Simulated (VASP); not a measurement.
# Ge in VASP: a series of runs, part 2 of 2

VASP 6.6.1. Earlier steps stand in the parts before.

## (3) Single point, PBE

This run uses another cell than the first one, of 19.95 Å³/atom, 0.962 times its volume.

The input, INCAR:

```
ALGO = Normal
EDIFF = 1E-6
ENCUT = 520
GGA = PE
ISIF = 2
ISMEAR = -1
LASPH = T
LCHARG = T
LELF = T
LREAL = F
LVHAR = T
LWAVE = F
NBANDS = 13
NELM = 100
PREC = Accurate
SIGMA = 0.05
```

The input, KPOINTS:

```
k-points
0
Gamma
  13 13 13
```

The input, POSCAR:

```
Ge
1.0
    2.7120740316      0.0000000000      0.0000000000
    0.0000000000      2.7120740316      0.0000000000
    0.0000000000      0.0000000000      2.7120740316
Ge
1
Direct
    0.0000000000      0.0000000000      0.0000000000
```

Potentials or basis: VASP PAW PBE potentials, release 64 (Ge_d).

The run is started by

```bash
$ cat potpaw_PBE.64/Ge_d/POTCAR > POTCAR
$ mpirun -np 1 vasp_std > vasp.out
```

OUTCAR:

```text
EDIFF = 1E-6
   ENCUT = 520
   GGA = PE
   ISIF = 2
   ISMEAR = -1
   LASPH = T
   LREAL = F
   NELM = 100
   PREC = Accurate

 ion  position               nearest neighbor table
   1  0.000  0.000  0.000-

  LATTYP: Found a simple cubic cell.
 ALAT       =     2.7120740316

  Lattice vectors:

 A1 = (   2.7120740316,   0.0000000000,   0.0000000000)
 A2 = (   0.0000000000,   2.7120740316,   0.0000000000)
 A3 = (   0.0000000000,   0.0000000000,   2.7120740316)

Analysis of symmetry for initial positions (statically):
=====================================================================
 Subroutine PRICEL returns:
 Original cell was already a primitive cell.

 Routine SETGRP: Setting up the symmetry group for a
 simple cubic supercell.

 Subroutine GETGRP returns: Found 48 space group operations
 (whereof 48 operations were pure point group operations)
 out of a pool of 48 trial point group operations.

The static configuration has the point symmetry O_h .

Analysis of symmetry for dynamics (positions and initial velocities):
=====================================================================
 Subroutine PRICEL returns:
 Original cell was already a primitive cell.

 Routine SETGRP: Setting up the symmetry group for a
 simple cubic supercell.

 Subroutine GETGRP returns: Found 48 space group operations
 (whereof 48 operations were pure point group operations)
 out of a pool of 48 trial point group operations.

The dynamic configuration has the point symmetry O_h .

 Subroutine INISYM returns: Found 48 space group operations
 (whereof 48 operations are pure point group operations),
 and found     1 'primitive' translations

----------------------------------------------------------------------------------------

                                     Primitive cell

  volume of cell :      19.9482
[... 105 lines left out ...]
   IMIX   =      4    mixing-type and parameters
     AMIX     =   0.40;   BMIX     =  1.00
     AMIX_MAG =   1.60;   BMIX_MAG =  1.00
  volume/ion in A,a.u.               =      19.95       134.62
  Fermi-wavevector in a.u.,A,eV,Ry     =   1.454842  2.749254 28.797637  2.116567
  Thomas-Fermi vector in A             =   2.571946
   LORBIT       =      0    0 simple, 1 ext, 2 COOP (PROOUT), +10 PAW based schemes
   GGA     = PE    functional components
   LHFCALC =     F    Hartree Fock is set to
   AEXX    =    0.0000 exact exchange contribution
   IVDW    =     0    specifies the selected vdW correction
   LEPSILON=     F    determine dielectric tensor
   LRPA    =     F    only Hartree local field effects (RPA)
 non-spin polarized calculation
  energy-cutoff  :      520.00
  volume of cell :       19.95
 maximum number of plane-waves:       552
   NGX = 11   NGY = 11   NGZ = 11

 number of electron      13.9999970 magnetization

 Free energy of the ion-electron system (eV)
  ---------------------------------------------------
  ext. energy  EPLUGINS =         0.00000000
  ---------------------------------------------------
  free energy    TOTEN  =        -4.28011768 eV

  energy without entropy =       -4.27565430  energy(sigma->0) =       -4.27788599

 E-fermi :   5.9659     XC(G=0): -10.8984

 val. band max:        5.9409867227   @ k =   0.4615   0.4615   0.3846
 cond. band min:       5.9673726641   @ k =   0.2308   0.0000   0.0000
 fundamental gap:      0.0263859414
 Fermi energy:         5.9658534132

 k-point     1 :       0.0000    0.0000    0.0000
  band No.  band energies     occupation
      1     -18.7619      2.00000
      2     -18.7619      2.00000
      3     -18.5200      2.00000
      4     -18.5200      2.00000
      5     -18.5200      2.00000
      6      -6.8148      2.00000
      7      12.4799      0.00000
      8      12.4799      0.00000
      9      12.4799      0.00000
     10      15.9165      0.00000
     11      15.9165      0.00000
     12      18.3201      0.00000
     13      34.4949      0.00000
[... 354 lines left out ...]
  band No.  band energies     occupation
      1     -18.6811      2.00000
      2     -18.6347      2.00000
      3     -18.5702      2.00000
      4     -18.5568      2.00000
      5     -18.5200      2.00000
      6      -2.2859      2.00000
      7       3.5127      2.00000
      8       6.3377      0.00118
      9      13.1286      0.00000
     10      16.3715      0.00000
     11      21.2418      0.00000
     12      24.8738      0.00000
     13      25.4236      0.00000

 [... further k-points ...]
[... 5 lines left out ...]
  --------------------------------------------------------------------------------------
  -------------------------------------------------------------------------------------
  Total       -0.0108814     -0.0108814     -0.0108814     -0.0000000      0.0000000     -0.0000000
  in kB       -0.8739580     -0.8739580     -0.8739580     -0.0000000      0.0000000     -0.0000000
  external PRESSURE =      -0.8739580 kB  Pullay stress =       0.0000000 kB

 VOLUME and BASIS-vectors are now :
 -----------------------------------------------------------------------------
  energy-cutoff  :      520.00
  volume of cell :       19.95
      direct lattice vectors                 reciprocal lattice vectors
     2.712074032  0.000000000  0.000000000     0.368721498  0.000000000  0.000000000
     0.000000000  2.712074032  0.000000000     0.000000000  0.368721498  0.000000000
     0.000000000  0.000000000  2.712074032     0.000000000  0.000000000  0.368721498

 POSITION                                       TOTAL-FORCE (eV/Angst)
 -----------------------------------------------------------------------------------
      0.00000      0.00000      0.00000         0.000000      0.000000      0.000000
 -----------------------------------------------------------------------------------
    total drift:                                0.000000      0.000000      0.000000

  FREE ENERGIE OF THE ION-ELECTRON SYSTEM (eV)
  ---------------------------------------------------
  free  energy   TOTEN  =        -4.2801176808 eV

  energy  without entropy=       -4.2756543010  energy(sigma->0) =       -4.27788599
```

It took 22 s on 1 thread of Intel Xeon 8259CL, shared host; peak memory 0.14 GiB.

Results:

* Free energy: -4.2801 eV
* Pressure: -0.1 GPa
* Band gap on the k mesh: zero (band 7 reaches 12.48 eV, above the bottom of band 8 at 3.65 eV)

## (4) Single point, PBE (z stretched by -1.5 % at fixed volume)

The input, INCAR:

```
SYSTEM = Ge
  PREC = Accurate
  ENCUT = 520
  EDIFF = 1E-6
  ISMEAR = -1
  SIGMA = 0.05
  LREAL = .False.
  LASPH = .True.
  NELM = 100
  ALGO = Normal
  ISIF = 2
  LWAVE = .False.
  LCHARG = .False.
  GGA = PE
  NBANDS = 13
```

The input, KPOINTS:

```
Automatic mesh
0
Gamma
  13 13 13
  0 0 0
```

The input, POSCAR:

```
Ge
1.0
    2.7326463164      0.0000000000      0.0000000000
    0.0000000000      2.7326463164      0.0000000000
    0.0000000000      0.0000000000      2.6713929211
Ge
1
Direct
    0.0000000000      0.0000000000      0.0000000000
```

Potentials or basis: VASP PAW PBE potentials, release 64 (Ge_d).

The run is started by

```bash
$ cat potpaw_PBE.64/Ge_d/POTCAR > POTCAR
$ mpirun -np 1 vasp_std > vasp.out
```

OUTCAR:

```text
SYSTEM = Ge
   PREC = Accurate
   ENCUT = 520
   EDIFF = 1E-6
   ISMEAR = -1
   LREAL = .False.
   LASPH = .True.
   NELM = 100
   ISIF = 2
   GGA = PE

 ion  position               nearest neighbor table
   1  0.000  0.000  0.000-

  LATTYP: Found a simple tetragonal cell.
 ALAT       =     2.7326463164
 C/A-ratio  =     0.9775845872

  Lattice vectors:

 A1 = (   2.7326463164,   0.0000000000,   0.0000000000)
 A2 = (   0.0000000000,   2.7326463164,   0.0000000000)
 A3 = (   0.0000000000,   0.0000000000,   2.6713929211)

[... 552 lines left out ...]
      5     -18.5316      2.00000
      6      -2.4011      2.00000
      7       3.4162      2.00000
      8       6.1500      0.04214
      9      12.9626      0.00000
     10      16.8347      0.00000
     11      21.6923      0.00000
     12      25.3778      0.00000
     13      25.8094      0.00000

 [... further k-points ...]
[... 5 lines left out ...]
  --------------------------------------------------------------------------------------
  -------------------------------------------------------------------------------------
  Total       -0.1353857     -0.1353857      0.2242979      0.0000000      0.0000000     -0.0000000
  in kB      -10.8737359    -10.8737359     18.0148687      0.0000000      0.0000000     -0.0000000
  external PRESSURE =      -1.2442010 kB  Pullay stress =       0.0000000 kB

 VOLUME and BASIS-vectors are now :
 -----------------------------------------------------------------------------
  energy-cutoff  :      520.00
  volume of cell :       19.95
      direct lattice vectors                 reciprocal lattice vectors
     2.732646316  0.000000000  0.000000000     0.365945638  0.000000000  0.000000000
     0.000000000  2.732646316  0.000000000     0.000000000  0.365945638  0.000000000
     0.000000000  0.000000000  2.671392921     0.000000000  0.000000000  0.374336546

 POSITION                                       TOTAL-FORCE (eV/Angst)
 -----------------------------------------------------------------------------------
      0.00000      0.00000      0.00000         0.000000      0.000000      0.000000
 -----------------------------------------------------------------------------------
    total drift:                                0.000000      0.000000      0.000000

  FREE ENERGIE OF THE ION-ELECTRON SYSTEM (eV)
  ---------------------------------------------------
  free  energy   TOTEN  =        -4.2776344318 eV

  energy  without entropy=       -4.2736824941  energy(sigma->0) =       -4.27565846
```

stdout:

```text
POSCAR found type information on POSCAR Ge
 POSCAR found :  1 types and       1 ions
 scaLAPACK will be used
 LDA part: xc-table for (Slater+PW92), standard interpolation
 POSCAR, INCAR and KPOINTS ok, starting setup
 FFT: planning ... GRIDC
 FFT: planning ... GRID_SOFT
 FFT: planning ... GRID
 WAVECAR not read
 entering main loop
```

Run time: 53 s. Hardware: 1 thread of Intel Xeon 8259CL, shared host; peak memory 0.16 GiB.

What came out:

| Quantity | Value |
| --- | --- |
| Free energy | -4.2776 eV |
| Pressure | -0.1 GPa |
| Band gap on the k mesh | zero (band 7 reaches 12.19 eV, above the bottom of band 8 at 3.54 eV) |

Stress tensor (GPa, compression positive):
```
-1.09  0.00  0.00
 0.00 -1.09  0.00
 0.00  0.00  1.80
```

Caveat: the cell differs from its parent crystal (z stretched by -1.5 % at fixed volume).

## (5) Single point, PBE (xy shear strain of -2 %)

The input, INCAR:

```
SYSTEM = Ge
PREC = Accurate
ENCUT = 520
EDIFF = 1E-6
ISMEAR = -1
SIGMA = 0.05
LREAL = .FALSE.
LASPH = .TRUE.
NELM = 100
ALGO = Normal
ISIF = 2
LWAVE = .FALSE.
LCHARG = .FALSE.
GGA = PE
NBANDS = 13
```

The input, KPOINTS:

```
Automatic mesh
0
G
  13 13 13
  0 0 0
```

The input, POSCAR:

```
Ge
1.0
    2.7120740316     -0.0271207403      0.0000000000
   -0.0271207403      2.7120740316      0.0000000000
    0.0000000000      0.0000000000      2.7120740316
Ge
1
Direct
    0.0000000000      0.0000000000      0.0000000000
```

The run is started by

```bash
$ cat potpaw_PBE.64/Ge_d/POTCAR > POTCAR
$ mpirun -np 1 vasp_std > vasp.out
```

Run time: 83 s. Hardware: 1 thread of Intel Xeon 8259CL, shared host; peak memory 0.19 GiB.

It converged, with:

```
Free energy            : -4.2800 eV
Pressure               : -0.1 GPa
Band gap on the k mesh : zero (band 7 reaches 12.43 eV, above the bottom of band 8 at 3.61 eV)
```

Stress tensor (GPa, compression positive):
```
 0.00  0.13  0.00
 0.13  0.00  0.00
 0.00  0.00 -0.27
```

Levels at points of the mesh, in eV from the Fermi level:
```
           k point  band 3  band 4  band 5  band 6  band 7  band 8  band 9  band 10  band 11  band 12
(0.00, 0.00, 0.00)  -24.49  -24.49  -24.49  -12.79    6.46    6.51    6.57     9.95     9.95    12.35
```

Caveat: the cell differs from its parent crystal (xy shear strain of -2 %).

## (6) The runs side by side

| cell | gap on the mesh (eV) | pressure (GPa) |
| --- | --- | --- |
| a = 2.748 Å, 1 atom | none | -2.5 |
| a = 2.712 Å, 1 atom | none | -0.1 |
| a = 2.733, b = 2.733, c = 2.671 Å, 1 atom | none | -0.1 |
| a = 2.712 Å, angles 90.0, 90.0, 91.1°, 1 atom | none | -0.1 |

Alike in all rows: task single point; level PBE; potentials or basis VASP PAW PBE potentials, release 64 (Ge_d); no spin polarisation; k mesh 13 × 13 × 13; cutoff (eV) 520; smearing fermi-dirac 0.05 eV.

Total energies depend on the potentials used, so only differences within one code and one set of settings carry meaning.
